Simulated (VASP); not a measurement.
# Ti12S in VASP: single point with PBE

Aim: the single point of Ti12S with PBE.

Everything below comes from runs of VASP 6.6.1. Logs are shortened: lines on timing, memory, paths and dates and some standing lists are left out, and cuts for length are marked.

## (1) The cell of the first run

The cell holds a slab with vacuum, 13 atoms: a = 5.815 Å, b = 5.815 Å, c = 19.306 Å, α = 90.00°, β = 90.00°, γ = 90.00°.

## (2) Single point, PBE

The input, INCAR:

```
  PREC = Accurate
  ENCUT = 520
  EDIFF = 1E-7
  ISMEAR = 0
  SIGMA = 0.1
  LREAL = F
  LASPH = T
  NELM = 80
  ALGO = Normal
  ISIF = 2
  LWAVE = F
  LCHARG = F
  LDIPOL = T
  IDIPOL = 3
  DIPOL = 0.5 0.5 0.320
  GGA = PE
  NBANDS = 87
```

The input, KPOINTS:

```
regular mesh
0
Gamma
  5 5 1
```

The input, POSCAR:

```
Ti12S
1.0
    5.8150893847      0.0000000000      0.0000000000
    0.0000000000      5.8150893847      0.0000000000
    0.0000000000      0.0000000000     19.3059825527
Ti S
12 1
Direct
    0.2500000000      0.2500000000      0.2071896620
    0.2500000000      0.7500000000      0.2071896620
    0.7500000000      0.2500000000      0.2071896620
    0.7500000000      0.7500000000      0.2071896620
    0.0000000000      0.0000000000      0.3057583567
    0.0000000000      0.5000000000      0.3057583567
    0.5000000000      0.0000000000      0.3057583567
    0.5000000000      0.5000000000      0.3057583567
    0.2500000000      0.2500000000      0.4043297217
    0.2500000000      0.7500000000      0.4043297217
    0.7500000000      0.2500000000      0.4043297217
    0.7500000000      0.7500000000      0.4043297217
    0.4166666667      0.4166666667      0.4957402973
```

Potentials or basis: VASP PAW PBE potentials, release 64 (Ti_sv, S).

The run is started by

```console
$ cat potpaw_PBE.64/Ti_sv/POTCAR potpaw_PBE.64/S/POTCAR > POTCAR
$ mpirun -np 1 vasp_std > vasp.out
```

OUTCAR:

```text
PREC = Accurate
   ENCUT = 520
   EDIFF = 1E-7
   ISMEAR = 0
   LREAL = F
   LASPH = T
   NELM = 80
   ISIF = 2
   GGA = PE

 ion  position               nearest neighbor table
   1  0.250  0.250  0.207-   5 2.80   6 2.80   7 2.80   8 2.80   2 2.91   3 2.91   2 2.91   3 2.91

   2  0.250  0.750  0.207-   5 2.80   6 2.80   7 2.80   8 2.80   1 2.91   4 2.91   1 2.91   4 2.91

   3  0.750  0.250  0.207-   5 2.80   6 2.80   7 2.80   8 2.80   1 2.91   4 2.91   4 2.91   1 2.91

   4  0.750  0.750  0.207-   5 2.80   6 2.80   7 2.80   8 2.80   2 2.91   3 2.91   3 2.91   2 2.91

   5  0.000  0.000  0.306-   1 2.80   2 2.80   3 2.80   4 2.80   9 2.80  10 2.80  11 2.80  12 2.80
                             6 2.91   7 2.91   6 2.91   7 2.91
   6  0.000  0.500  0.306-   1 2.80   2 2.80   3 2.80   4 2.80   9 2.80  10 2.80  11 2.80  12 2.80
                             5 2.91   8 2.91   5 2.91   8 2.91
   7  0.500  0.000  0.306-   1 2.80   2 2.80   3 2.80   4 2.80   9 2.80  10 2.80  11 2.80  12 2.80
                             5 2.91   8 2.91   8 2.91   5 2.91
   8  0.500  0.500  0.306-   1 2.80   2 2.80   3 2.80   4 2.80   9 2.80  10 2.80  11 2.80  12 2.80
                             6 2.91   7 2.91   7 2.91   6 2.91
   9  0.250  0.250  0.404-  13 2.23   6 2.80   7 2.80   8 2.80   5 2.80  11 2.91  10 2.91  10 2.91
                            11 2.91
  10  0.250  0.750  0.404-  13 2.79   6 2.80   7 2.80   8 2.80   5 2.80  12 2.91   9 2.91   9 2.91
                            12 2.91
  11  0.750  0.250  0.404-  13 2.79   6 2.80   7 2.80   8 2.80   5 2.80  12 2.91   9 2.91  12 2.91
                             9 2.91
  12  0.750  0.750  0.404-   5 2.80   6 2.80   7 2.80   8 2.80  10 2.91  11 2.91  11 2.91  10 2.91

  13  0.417  0.417  0.496-   9 2.23  10 2.79  11 2.79

  LATTYP: Found a simple tetragonal cell.
 ALAT       =     5.8150893847
 C/A-ratio  =     3.3199803607

  Lattice vectors:

 A1 = (   5.8150893847,   0.0000000000,   0.0000000000)
 A2 = (   0.0000000000,   5.8150893847,   0.0000000000)
 A3 = (   0.0000000000,   0.0000000000,  19.3059825527)

Analysis of symmetry for initial positions (statically):
=====================================================================
 Subroutine PRICEL returns:
 Original cell was already a primitive cell.

 Routine SETGRP: Setting up the symmetry group for a
 simple tetragonal supercell.

 Subroutine GETGRP returns: Found  2 space group operations
 (whereof  2 operations were pure point group operations)
 out of a pool of 16 trial point group operations.

The static configuration has the point symmetry C_1h.

Analysis of symmetry for dynamics (positions and initial velocities):
=====================================================================
 Subroutine PRICEL returns:
 Original cell was already a primitive cell.

 Routine SETGRP: Setting up the symmetry group for a
 simple tetragonal supercell.

 Subroutine GETGRP returns: Found  2 space group operations
 (whereof  2 operations were pure point group operations)
 out of a pool of 16 trial point group operations.

The dynamic configuration has the point symmetry C_1h.

 Subroutine INISYM returns: Found  2 space group operations
 (whereof  2 operations are pure point group operations),
 and found     1 'primitive' translations

----------------------------------------------------------------------------------------

                                     Primitive cell

  volume of cell :     652.8369

  direct lattice vectors                    reciprocal lattice vectors
     5.815089385  0.000000000  0.000000000     0.171966402  0.000000000  0.000000000
     0.000000000  5.815089385  0.000000000     0.000000000  0.171966402  0.000000000
     0.000000000  0.000000000 19.305982553     0.000000000  0.000000000  0.051797416

  length of vectors
     5.815089385  5.815089385 19.305982553     0.171966402  0.171966402  0.051797416

  position of ions in fractional coordinates (direct lattice)
     0.250000000  0.250000000  0.207189662
     0.250000000  0.750000000  0.207189662
     0.750000000  0.250000000  0.207189662
     0.750000000  0.750000000  0.207189662
     0.000000000  0.000000000  0.305758357
     0.000000000  0.500000000  0.305758357
     0.500000000  0.000000000  0.305758357
     0.500000000  0.500000000  0.305758357
     0.250000000  0.250000000  0.404329722
     0.250000000  0.750000000  0.404329722
     0.750000000  0.250000000  0.404329722
     0.750000000  0.750000000  0.404329722
     0.416666667  0.416666667  0.495740297

  ion indices of the primitive-cell ions
   primitive index   ion index
                 1           1
                 2           2
                 3           3
                 4           4
                 5           5
                 6           6
                 7           7
                 8           8
                 9           9
                10          10
                11          11
                12          12
                13          13

----------------------------------------------------------------------------------------

 KPOINTS: regular mesh

Automatic generation of k-mesh.
 Grid dimensions read from file:
 generate k-points for:    5    5    1

 Generating k-lattice:

  Cartesian coordinates                     Fractional coordinates (reciprocal lattice)
     0.034393280  0.000000000  0.000000000     0.200000000  0.000000000  0.000000000
     0.000000000  0.034393280  0.000000000     0.000000000  0.200000000  0.000000000
     0.000000000  0.000000000  0.051797416     0.000000000  0.000000000  1.000000000

  Length of vectors
     0.034393280  0.034393280  0.051797416

  Shift w.r.t. Gamma in fractional coordinates (k-lattice)
     0.000000000  0.000000000  0.000000000

 Subroutine IBZKPT returns following result:
 ===========================================

 Found      9 irreducible k-points:

 Following reciprocal coordinates:
            Coordinates               Weight
  0.000000  0.000000  0.000000      1.000000
  0.200000  0.000000  0.000000      4.000000
  0.400000  0.000000  0.000000      4.000000
  0.200000  0.200000  0.000000      2.000000
 -0.200000  0.200000  0.000000      2.000000
  0.400000  0.200000  0.000000      4.000000
 -0.200000  0.400000  0.000000      4.000000
  0.400000  0.400000  0.000000      2.000000
 -0.400000  0.400000  0.000000      2.000000
   k-points           NKPTS =      9   k-points in BZ     NKDIM =      9   number of bands    NBANDS=     87
   number of dos      NEDOS =    301   number of ions     NIONS =     13
   total plane-waves  NPLWV = 331776
   dimension x,y,z NGX =    48 NGY =   48 NGZ =  144
   dimension x,y,z NGXF=    96 NGYF=   96 NGZF=  288
   ions per type =              12   1
   NGX,Y,Z   is equivalent  to a cutoff of  13.72, 13.72, 12.40 a.u.
   NGXF,Y,Z  is equivalent  to a cutoff of  27.45, 27.45, 24.80 a.u.
 SYSTEM =  unknown system
   PREC   = accura    normal or accurate (medium, high low for compatibility)
   ISTART =      0    job   : 0-new  1-cont  2-samecut
   ICHARG =      2    charge: 1-file 2-atom 10-const
   ISPIN  =      1    spin polarized calculation?
   LNONCOLLINEAR =      F non collinear calculations
   LSORBIT =      F    spin-orbit coupling
   LASPH  =      T    aspherical Exc in radial PAW
   ENCUT  =  520.0 eV  38.22 Ry    6.18 a.u.  10.81 10.81 35.90*2*pi/ulx,y,z
   NELM   =     80;   NELMIN=  2; NELMDL= -5     # of ELM steps
   EDIFF  = 0.1E-06   stopping-criterion for ELM
   LREAL  =      F    real-space projection
   EDIFFG = 0.1E-05   stopping-criterion for IOM
   NSW    =      0    number of steps for IOM
   IBRION =     -1    ionic relax: 0-MD 1-quasi-New 2-CG
   NFREE  =      0    steps in history (QN), initial steepest desc. (CG)
   ISIF   =      2    stress and relaxation
   ISYM   =      2    0-nonsym 1-usesym 2-fastsym
   POTIM  = 0.5000    time-step for ionic-motion
   TEBEG  =    0.0;   TEEND  =   0.0 temperature during run
   PSTRESS=    0.0 pullay stress
   NELECT =     150.0000    total number of electrons
   NUPDOWN=      -1.0000    fix difference up-down
   EMIN   =  10.00;   EMAX   =-10.00  energy-range for DOS
   EFERMI =   0.00;   METHOD = LEGACY
   ISMEAR =     0;   SIGMA  =   0.10  broadening in eV -4-tet -1-fermi 0-gaus
   EFERMI_NEDOS =   21; number of points for ismear=-14 and -15
   IALGO  =     38    algorithm
   IMIX   =      4    mixing-type and parameters
     AMIX     =   0.40;   BMIX     =  1.00
     AMIX_MAG =   1.60;   BMIX_MAG =  1.00
  volume/ion in A,a.u.               =      50.22       338.89
  Fermi-wavevector in a.u.,A,eV,Ry     =   1.002698  1.894825 13.679355  1.005404
  Thomas-Fermi vector in A             =   2.135203
   LORBIT       =      0    0 simple, 1 ext, 2 COOP (PROOUT), +10 PAW based schemes
   GGA     = PE    functional components
   LHFCALC =     F    Hartree Fock is set to
   AEXX    =    0.0000 exact exchange contribution
   IVDW    =     0    specifies the selected vdW correction
   LEPSILON=     F    determine dielectric tensor
   LRPA    =     F    only Hartree local field effects (RPA)
 non-spin polarized calculation
 Gauss-broadening in eV      SIGMA  =   0.10
  energy-cutoff  :      520.00
  volume of cell :      652.84
 maximum number of plane-waves:     17596
 NGX is ok and might be reduce to    48

 dipolmoment           0.000000      0.000000     -0.686349 electrons x Angstroem

 number of electron     150.0000053 magnetization

 dipolmoment           0.000000      0.000000      0.147916 electrons x Angstroem

 Free energy of the ion-electron system (eV)
  ---------------------------------------------------
  ext. energy  EPLUGINS =         0.00000000
  ---------------------------------------------------
  free energy    TOTEN  =       -93.57590750 eV

  energy without entropy =      -93.42301744  energy(sigma->0) =      -93.49946247

 E-fermi :   0.1729     XC(G=0):  -4.9104

 val. band max:        0.1728136737   @ k =   0.0000   0.0000   0.0000
 cond. band min:       0.1763425035   @ k =   0.4000   0.2000   0.0000
 fundamental gap:      0.0035288298
 Fermi energy:         0.1729024886

 k-point     1 :       0.0000    0.0000    0.0000
  band No.  band energies     occupation
      1     -56.7095      2.00000
      2     -56.6683      2.00000
      3     -56.6470      2.00000
      4     -56.6182      2.00000
      5     -56.5682      2.00000
      6     -56.5659      2.00000
[... 79 lines left out ...]
     86       1.0535      0.00000
     87       1.0631      0.00000

 k-point     2 :       0.2000    0.0000    0.0000
  band No.  band energies     occupation
      1     -56.7059      2.00000
      2     -56.6690      2.00000
      3     -56.6490      2.00000
      4     -56.6138      2.00000
      5     -56.5718      2.00000
      6     -56.5634      2.00000
[... 619 lines left out ...]
     86       1.1149      0.00000
     87       1.1461      0.00000

 k-point     9 :      -0.4000    0.4000    0.0000
  band No.  band energies     occupation
      1     -56.6848      2.00000
      2     -56.6705      2.00000
      3     -56.6645      2.00000
      4     -56.5891      2.00000
      5     -56.5707      2.00000
      6     -56.5696      2.00000
[... 79 lines left out ...]
     86       1.0916      0.00000
     87       1.1466      0.00000

------------------------ aborting loop because EDIFF is reached ----------------------------------------

 vacuum level on the upper side and lower side of the slab       (xc-potential included)         0.292        -0.514

  FORCE on cell =-STRESS in cart. coord.  units (eV):
  Direction    XX          YY          ZZ          XY          YZ          ZX
  --------------------------------------------------------------------------------------
  -------------------------------------------------------------------------------------
  Total       -4.4777804     -4.4777804      1.6875304      1.0024373      1.8310662      1.8310648
  in kB      -10.9892657    -10.9892657      4.1414984      2.4601585      4.4937606      4.4937572
  external PRESSURE =      -5.9456777 kB  Pullay stress =       0.0000000 kB

 VOLUME and BASIS-vectors are now :
 -----------------------------------------------------------------------------
  energy-cutoff  :      520.00
  volume of cell :      652.84
      direct lattice vectors                 reciprocal lattice vectors
     5.815089385  0.000000000  0.000000000     0.171966402  0.000000000  0.000000000
     0.000000000  5.815089385  0.000000000     0.000000000  0.171966402  0.000000000
     0.000000000  0.000000000 19.305982553     0.000000000  0.000000000  0.051797416

 POSITION                                       TOTAL-FORCE (eV/Angst)
 -----------------------------------------------------------------------------------
      1.45377      1.45377      4.00000         0.021222      0.021222      0.014244
      1.45377      4.36132      4.00000         0.025675     -0.003803      0.038389
      4.36132      1.45377      4.00000        -0.003803      0.025675      0.038389
      4.36132      4.36132      4.00000        -0.027019     -0.027019      0.092483
      0.00000      0.00000      5.90297        -0.015180     -0.015180     -0.253470
      0.00000      2.90754      5.90297        -0.045150      0.046148     -0.188688
      2.90754      0.00000      5.90297         0.046148     -0.045150     -0.188688
      2.90754      2.90754      5.90297         0.020839      0.020839     -0.666080
      1.45377      1.45377      7.80598        -0.437868     -0.437868     -0.374314
      1.45377      4.36132      7.80598         0.003588     -0.555001      0.626456
      4.36132      1.45377      7.80598        -0.555001      0.003588      0.626456
      4.36132      4.36132      7.80598        -0.112851     -0.112851      0.232813
      2.42295      2.42295      9.57075         1.079399      1.079399      0.002009
 -----------------------------------------------------------------------------------
    total drift:                               -0.000009     -0.000009     -0.000123

  FREE ENERGIE OF THE ION-ELECTRON SYSTEM (eV)
  ---------------------------------------------------
  free  energy   TOTEN  =       -93.5759074996 eV

  energy  without entropy=      -93.4230174415  energy(sigma->0) =      -93.49946247

 vacuum level on the upper side and lower side of the slab         4.723         3.890
```

It took 25 min on 1 thread of Intel Xeon 6975P-C (Granite Rapids), shared host; peak memory 0.85 GiB.

Results:

| Quantity | Value |
| --- | --- |
| Free energy | -93.5759 eV |
| Largest force | 1.527 eV/Å |
| Band gap on the k mesh | zero (bands 75 and 76 overlap by 0.20 eV) |

Forces in eV/Å, atoms in the order of the input:
```
Ti   0.021  0.021  0.014
Ti   0.026 -0.004  0.038
Ti  -0.004  0.026  0.038
Ti  -0.027 -0.027  0.092
Ti  -0.015 -0.015 -0.253
Ti  -0.045  0.046 -0.189
Ti   0.046 -0.045 -0.189
Ti   0.021  0.021 -0.666
Ti  -0.438 -0.438 -0.374
Ti   0.004 -0.555  0.626
Ti  -0.555  0.004  0.626
Ti  -0.113 -0.113  0.233
S    1.079  1.079  0.002
```

Levels at points of the mesh, in eV from the Fermi level:
```tsv
k point	band 72	band 73	band 74	band 75	band 76	band 77
(0.00, 0.00, 0.00)	-0.10	-0.01	0.00	0.03	0.18	0.37
```
